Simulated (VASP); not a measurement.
# CdS: single point with PBE

The system is CdS.

```xyz
2
Lattice="0.0000 2.9635 2.9635 2.9635 0.0000 2.9635 2.9635 2.9635 0.0000" Properties=species:S:1:pos:R:3 pbc="T T T"
Cd    0.0000    0.0000    0.0000
S     1.4817    1.4817    1.4817
```

```json
{"Program": "VASP 6.6.1", "Task": "single point", "Functional": "PBE", "Potentials or basis": "VASP PAW PBE potentials, release 64 (Cd, S)", "Cutoff": "500 eV", "k mesh": "8 × 8 × 8", "Occupations": "gaussian, width 0.02 eV", "Spin": "no spin polarisation", "Dipole correction": "no", "Further INCAR settings": "ALGO = Normal; EDIFF = 1e-06; NBANDS = 16"}
```

```yaml
Pressure: 0.3 GPa
Band_gap_on_the_k_mesh: 1.04 eV
```

Levels at points of the mesh, in eV from the valence-band top:
```tsv
k point	band 5	band 6	band 7	band 8	band 9	band 10	band 11	band 12	band 13	band 14
(0.00, 0.00, 0.00)	-7.15	-7.15	0.00	0.00	0.00	1.04	6.55	6.55	6.55	11.17
(0.50, 0.00, 0.00)	-7.12	-6.81	-4.12	-0.69	-0.69	2.94	7.01	7.01	7.33	10.94
(0.50, 0.50, 0.00)	-7.08	-6.75	-3.75	-1.72	-1.72	3.63	4.28	9.04	10.49	10.49
```

Wall time 13 s on 1 thread of Intel Xeon 8481C, on a shared host, peak memory 0.18 GiB.
